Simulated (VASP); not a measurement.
# FeBrO (Pmmn) in VASP: a series of runs, part 2 of 2

VASP 6.6.1.

### 3 Single point, PBE+U, collinear spin, ferromagnetic start

INCAR

```
PREC = Accurate
ENCUT = 520
EDIFF = 1E-6
ISMEAR = -1
SIGMA = 0.1
LREAL = F
LASPH = T
NELM = 150
ALGO = Normal
ISIF = 2
LWAVE = F
LCHARG = F
ISPIN = 2
MAGMOM = 0.4 0.4 0 0 0 0
LORBIT = 11
LMAXMIX = 4
LDAU = T
LDAUTYPE = 2
LDAUL = 2 -1 -1
LDAUU = 5.3 0 0
LDAUJ = 0 0 0
LDAUPRINT = 1
GGA = PE
NBANDS = 34
```

KPOINTS

```
regular mesh
0
Gamma
  6 6 3
```

POSCAR

```
FeBrO
1.0
    3.3910107500      0.0000000000      0.0000000000
    0.0000000000      3.8534210800      0.0000000000
    0.0000000000      0.0000000000      7.8609795900
Fe Br O
2 2 2
Direct
    0.5000000000      0.0000000000      0.0970000000
    0.0000000000      0.5000000000      0.9030000000
    0.0000000000      0.0000000000      0.3050000000
    0.5000000000      0.5000000000      0.6950000000
    0.0000000000      0.0000000000      0.9170000000
    0.5000000000      0.5000000000      0.0830000000
```

Potentials or basis: VASP PAW PBE potentials, release 64 (Fe, Br, O).

On the command line:

```
cat potpaw_PBE.64/Fe/POTCAR potpaw_PBE.64/Br/POTCAR potpaw_PBE.64/O/POTCAR > POTCAR
mpirun -np 1 vasp_std > vasp.out
```

OUTCAR:

```text
PREC = Accurate
   ENCUT = 520
   EDIFF = 1E-6
   ISMEAR = -1
   LREAL = F
   LASPH = T
   NELM = 150
   ISIF = 2
   ISPIN = 2
   LORBIT = 11
   GGA = PE

 ion  position               nearest neighbor table
   1  0.500  0.000  0.097-   6 1.93   6 1.93   5 2.21   5 2.21   3 2.36   3 2.36   2 2.99   2 2.99
                             2 2.99   2 2.99
   2  0.000  0.500  0.903-   5 1.93   5 1.93   6 2.21   6 2.21   4 2.36   4 2.36   1 2.99   1 2.99
                             1 2.99   1 2.99
   3  0.000  0.000  0.305-   1 2.36   1 2.36
   4  0.500  0.500  0.695-   2 2.36   2 2.36
   5  0.000  0.000  0.917-   2 1.93   2 1.93   1 2.21   1 2.21
   6  0.500  0.500  0.083-   1 1.93   1 1.93   2 2.21   2 2.21

  LATTYP: Found a simple orthorhombic cell.
 ALAT       =     3.3910107500
 B/A-ratio  =     1.1363635695
 C/A-ratio  =     2.3181818548

  Lattice vectors:

 A1 = (   3.3910107500,   0.0000000000,   0.0000000000)
 A2 = (   0.0000000000,   3.8534210800,   0.0000000000)
 A3 = (   0.0000000000,   0.0000000000,   7.8609795900)

[... 2020 lines left out ...]
  Total        5.9399240      2.4888144      6.8920517      0.0000000      0.0000000      0.0000000
  in kB       92.6486647     38.8195755    107.4995894      0.0000000      0.0000000      0.0000000
  external PRESSURE =      79.6559432 kB  Pullay stress =       0.0000000 kB

 VOLUME and BASIS-vectors are now :
 -----------------------------------------------------------------------------
  energy-cutoff  :      520.00
  volume of cell :      102.72
      direct lattice vectors                 reciprocal lattice vectors
     3.391010750  0.000000000  0.000000000     0.294897325  0.000000000  0.000000000
     0.000000000  3.853421080  0.000000000     0.000000000  0.259509661  0.000000000
     0.000000000  0.000000000  7.860979590     0.000000000  0.000000000  0.127210609

 POSITION                                       TOTAL-FORCE (eV/Angst)
 -----------------------------------------------------------------------------------
      1.69551      0.00000      0.76252         0.000000      0.000000     -0.734587
      0.00000      1.92671      7.09846         0.000000      0.000000      0.734587
      0.00000      0.00000      2.39760         0.000000      0.000000      1.938711
      1.69551      1.92671      5.46338         0.000000      0.000000     -1.938711
      0.00000      0.00000      7.20852         0.000000      0.000000      1.126757
      1.69551      1.92671      0.65246         0.000000      0.000000     -1.126757
 -----------------------------------------------------------------------------------
    total drift:                                0.000000     -0.000000     -0.000000

  FREE ENERGIE OF THE ION-ELECTRON SYSTEM (eV)
  ---------------------------------------------------
  free  energy   TOTEN  =       -28.5213957288 eV

  energy  without entropy=      -28.4215478216  energy(sigma->0) =      -28.47147178

 total charge

# of ion       s       p       d       tot
------------------------------------------
    1        0.370   0.515   6.131   7.016
    2        0.370   0.515   6.131   7.016
    3        1.623   3.241   0.030   4.895
    4        1.623   3.241   0.030   4.895
    5        1.574   3.407   0.000   4.981
    6        1.574   3.407   0.000   4.981
--------------------------------------------------
tot          7.135  14.325  12.323  33.783

 magnetization (x)

# of ion       s       p       d       tot
------------------------------------------
    1        0.027   0.026   3.285   3.338
    2        0.027   0.026   3.285   3.338
    3       -0.003  -0.181   0.004  -0.179
    4       -0.003  -0.181   0.004  -0.179
    5        0.010  -0.132   0.000  -0.122
    6        0.010  -0.132   0.000  -0.122
--------------------------------------------------
tot          0.068  -0.572   6.577   6.073
```

OSZICAR:

```text
N       E                     dE             d eps       ncg     rms          rms(c)
DAV:   1     0.395553850352E+03    0.39555E+03   -0.18051E+04  4352   0.123E+03
DAV:   2     0.248759449779E+02   -0.37068E+03   -0.34375E+03  4436   0.309E+02
[... 15 lines left out ...]
DAV:  18    -0.285213675760E+02    0.10645E-03   -0.48612E-04  6570   0.398E-01    0.696E-02
DAV:  19    -0.285213823915E+02   -0.14815E-04   -0.26799E-04  6818   0.163E-01    0.267E-02
DAV:  20    -0.285213903078E+02   -0.79163E-05   -0.24690E-05  5458   0.406E-02    0.176E-02
DAV:  21    -0.285213935057E+02   -0.31978E-05   -0.12512E-05  5962   0.343E-02    0.107E-02
DAV:  22    -0.285213953815E+02   -0.18758E-05   -0.42655E-06  4512   0.279E-02    0.565E-03
DAV:  23    -0.285213957288E+02   -0.34729E-06   -0.34108E-06  3464   0.213E-02
   1 F= -.28521396E+02 E0= -.28471472E+02  d E =-.998479E-01  mag=     6.0018
```

Run time: 3.5 min. Hardware: 1 thread of Intel Xeon 6975P-C (Granite Rapids), shared host; peak memory 0.36 GiB.

Results:

```
Free energy                                           : -28.5214 eV
Pressure                                              : 8.0 GPa
Largest force                                         : 1.939 eV/Å
Band gap on the k mesh                                : zero (filled and empty bands overlap)
Net moment                                            : 6.00 μB per cell
Site moments                                          : Fe +3.34; Br -0.18; O -0.12 μB
Valence electrons inside the program's atomic spheres : Fe 7.02; Br 4.89; O 4.98
```

Forces in eV/Å, atoms in the order of the input:
```
Fe   0.000  0.000 -0.735
Fe   0.000  0.000  0.735
Br   0.000  0.000  1.939
Br   0.000  0.000 -1.939
O    0.000  0.000  1.127
O    0.000  0.000 -1.127
```

Stress tensor (GPa, compression positive):
```
 9.26  0.00  0.00
 0.00  3.88  0.00
 0.00  0.00 10.75
```

Eigenvalues of the final occupation matrices:
```tsv
site	spin	trace	eigenvalues
site 1 d	1	4.72	0.90 0.90 0.96 0.98 0.98
site 1 d	2	1.43	0.06 0.06 0.14 0.22 0.96
site 2 d	1	4.72	0.90 0.90 0.96 0.98 0.98
site 2 d	2	1.43	0.06 0.06 0.14 0.22 0.96
```

Caveat: the stress differs along the axes, from 4 to 11 GPa; this functional lacks dispersion, which binds layers or chains, so the pressure and a relaxed spacing across them are unreliable; the run started ferromagnetic, and an antiferromagnetic order may lie lower in energy; forces of over 1 eV/Å act on the atoms, so gaps and moduli don't describe the material at rest. The state reached can hang on the start; a lower one may exist.

### 4 Single point, PBE+U, collinear spin, ferromagnetic start

INCAR

```
PREC = Accurate ; ENCUT = 520
EDIFF = 1E-6 ; ISMEAR = -1
SIGMA = 0.1 ; LREAL = False
LASPH = True ; NELM = 150
ALGO = Normal ; ISIF = 2
LWAVE = False ; LCHARG = False
ISPIN = 2 ; MAGMOM = 1 1 0 0 0 0
LORBIT = 11 ; NUPDOWN = 2.0
LMAXMIX = 4 ; LDAU = True
LDAUTYPE = 2 ; LDAUL = 2 -1 -1
LDAUU = 5.3 0 0 ; LDAUJ = 0 0 0
LDAUPRINT = 1 ; GGA = PE
NBANDS = 34
```

KPOINTS

```
Automatic mesh
0
Gamma
  6 6 3
```

POSCAR is that of step 3.

Potentials or basis: VASP PAW PBE potentials, release 64 (Fe, Br, O).

On the command line:

```
cat potpaw_PBE.64/Fe/POTCAR potpaw_PBE.64/Br/POTCAR potpaw_PBE.64/O/POTCAR > POTCAR
mpirun -np 1 vasp_std > vasp.out
```

OUTCAR:

```text
PREC = Accurate
   ENCUT = 520
   EDIFF = 1E-6
   ISMEAR = -1
   LREAL = False
   LASPH = True
   NELM = 150
   ISIF = 2
   ISPIN = 2
   LORBIT = 11
   NUPDOWN = 2.0
   GGA = PE

 ion  position               nearest neighbor table
   1  0.500  0.000  0.097-   6 1.93   6 1.93   5 2.21   5 2.21   3 2.36   3 2.36   2 2.99   2 2.99
                             2 2.99   2 2.99
   2  0.000  0.500  0.903-   5 1.93   5 1.93   6 2.21   6 2.21   4 2.36   4 2.36   1 2.99   1 2.99
                             1 2.99   1 2.99
   3  0.000  0.000  0.305-   1 2.36   1 2.36
   4  0.500  0.500  0.695-   2 2.36   2 2.36
   5  0.000  0.000  0.917-   2 1.93   2 1.93   1 2.21   1 2.21
   6  0.500  0.500  0.083-   1 1.93   1 1.93   2 2.21   2 2.21

  LATTYP: Found a simple orthorhombic cell.
 ALAT       =     3.3910107500
 B/A-ratio  =     1.1363635695
 C/A-ratio  =     2.3181818548

  Lattice vectors:

 A1 = (   3.3910107500,   0.0000000000,   0.0000000000)
 A2 = (   0.0000000000,   3.8534210800,   0.0000000000)
 A3 = (   0.0000000000,   0.0000000000,   7.8609795900)

Analysis of symmetry for initial positions (statically):
=====================================================================
 Subroutine PRICEL returns:
 Original cell was already a primitive cell.

 Routine SETGRP: Setting up the symmetry group for a
 simple orthorhombic supercell.

 Subroutine GETGRP returns: Found  8 space group operations
 (whereof  4 operations were pure point group operations)
 out of a pool of  8 trial point group operations.

The static configuration has the point symmetry C_2v.
 The point group associated with its full space group is D_2h.

Analysis of symmetry for dynamics (positions and initial velocities):
=====================================================================
 Subroutine PRICEL returns:
 Original cell was already a primitive cell.

 Routine SETGRP: Setting up the symmetry group for a
 simple orthorhombic supercell.

[... 242 lines left out ...]
  free energy    TOTEN  =       -26.55317263 eV

  energy without entropy =      -26.54993798  energy(sigma->0) =      -26.55155531

 E-fermi :   2.7613     XC(G=0):  -9.6836

 val. band max:        1.5134374841   @ k =   0.0000   0.5000   0.3333
 cond. band min:       2.3448083690   @ k =   0.3333   0.0000   0.3333
 fundamental gap:      0.8313708849
 Fermi energy:         1.9615218290

 spin component 1

 k-point     1 :       0.0000    0.0000    0.0000
  band No.  band energies     occupation
      1     -16.2597      1.00000
      2     -15.2658      1.00000
      3     -12.7697      1.00000
      4     -12.7545      1.00000
      5      -3.2703      1.00000
      6      -3.2505      1.00000
[... 1721 lines left out ...]
     32      12.2706      0.00000
     33      12.8460      0.00000

 [... further k-points ...]

 [bands above 33 left out]

------------------------ aborting loop because EDIFF is reached ----------------------------------------

  FORCE on cell =-STRESS in cart. coord.  units (eV):
  Direction    XX          YY          ZZ          XY          YZ          ZX
  --------------------------------------------------------------------------------------
  -------------------------------------------------------------------------------------
  Total       -2.2542928      1.8466295      1.9036036      0.0000000      0.0000000      0.0000000
  in kB      -35.1615972     28.8030217     29.6916819      0.0000000      0.0000000      0.0000000
  external PRESSURE =       7.7777021 kB  Pullay stress =       0.0000000 kB

 VOLUME and BASIS-vectors are now :
 -----------------------------------------------------------------------------
  energy-cutoff  :      520.00
  volume of cell :      102.72
      direct lattice vectors                 reciprocal lattice vectors
     3.391010750  0.000000000  0.000000000     0.294897325  0.000000000  0.000000000
     0.000000000  3.853421080  0.000000000     0.000000000  0.259509661  0.000000000
     0.000000000  0.000000000  7.860979590     0.000000000  0.000000000  0.127210609

 POSITION                                       TOTAL-FORCE (eV/Angst)
 -----------------------------------------------------------------------------------
      1.69551      0.00000      0.76252         0.000000      0.000000     -0.762128
      0.00000      1.92671      7.09846         0.000000      0.000000      0.762128
      0.00000      0.00000      2.39760         0.000000      0.000000      1.036818
      1.69551      1.92671      5.46338         0.000000      0.000000     -1.036818
      0.00000      0.00000      7.20852         0.000000      0.000000      1.843708
      1.69551      1.92671      0.65246         0.000000      0.000000     -1.843708
 -----------------------------------------------------------------------------------
    total drift:                                0.000000     -0.000000     -0.000000

  FREE ENERGIE OF THE ION-ELECTRON SYSTEM (eV)
  ---------------------------------------------------
  free  energy   TOTEN  =       -26.5531726340 eV

  energy  without entropy=      -26.5499379822  energy(sigma->0) =      -26.55155531

 total charge

# of ion       s       p       d       tot
------------------------------------------
    1        0.363   0.504   6.173   7.039
    2        0.363   0.504   6.173   7.039
    3        1.619   3.243   0.029   4.891
    4        1.619   3.243   0.029   4.891
    5        1.563   3.403   0.000   4.966
    6        1.563   3.403   0.000   4.966
--------------------------------------------------
tot          7.090  14.299  12.404  33.793

 magnetization (x)

# of ion       s       p       d       tot
------------------------------------------
    1        0.014   0.010   1.323   1.347
    2        0.014   0.010   1.323   1.347
    3       -0.004  -0.129   0.001  -0.132
    4       -0.004  -0.129   0.001  -0.132
    5       -0.006  -0.165   0.000  -0.171
    6       -0.006  -0.165   0.000  -0.171
--------------------------------------------------
tot          0.008  -0.569   2.648   2.087
```

stdout:

```text
POSCAR found type information on POSCAR FeBrO
 POSCAR found :  3 types and       6 ions
 scaLAPACK will be used
 LDA part: xc-table for (Slater+PW92), standard interpolation
 POSCAR, INCAR and KPOINTS ok, starting setup
 FFT: planning ... GRIDC
 FFT: planning ... GRID_SOFT
 FFT: planning ... GRID
 WAVECAR not read
 entering main loop
```

Wall time 3.2 min (1 thread of Intel Xeon 6975P-C (Granite Rapids), shared host); peak memory 0.36 GiB.

Results:

* Free energy: -26.5532 eV
* Pressure: 0.8 GPa
* Largest force: 1.844 eV/Å
* Net moment: 2.00 μB per cell
* Site moments: Fe +1.35; Br -0.13; O -0.17 μB
* Valence electrons inside the program's atomic spheres: Fe 7.04; Br 4.89; O 4.97

Forces in eV/Å, atoms in the order of the input:
```
Fe   0.000  0.000 -0.762
Fe   0.000  0.000  0.762
Br   0.000  0.000  1.037
Br   0.000  0.000 -1.037
O    0.000  0.000  1.844
O    0.000  0.000 -1.844
```

Eigenvalues of the final occupation matrices:
| site | spin | trace | eigenvalues |
| --- | --- | --- | --- |
| site 1 d | 1 | 3.76 | 0.35 0.50 0.96 0.97 0.98 |
| site 1 d | 2 | 2.44 | 0.06 0.21 0.22 0.97 0.97 |
| site 2 d | 1 | 3.76 | 0.35 0.50 0.96 0.97 0.98 |
| site 2 d | 2 | 2.44 | 0.06 0.21 0.22 0.97 0.97 |

Caveat: the stress differs along the axes, from -4 to 3 GPa; this functional lacks dispersion, which binds layers or chains, so the pressure and a relaxed spacing across them are unreliable; the total moment is fixed, so each spin has its own Fermi level and the state may be an excited one; the run started ferromagnetic, and an antiferromagnetic order may lie lower in energy; forces of over 1 eV/Å act on the atoms, so gaps and moduli don't describe the material at rest. The state reached can hang on the start; a lower one may exist.
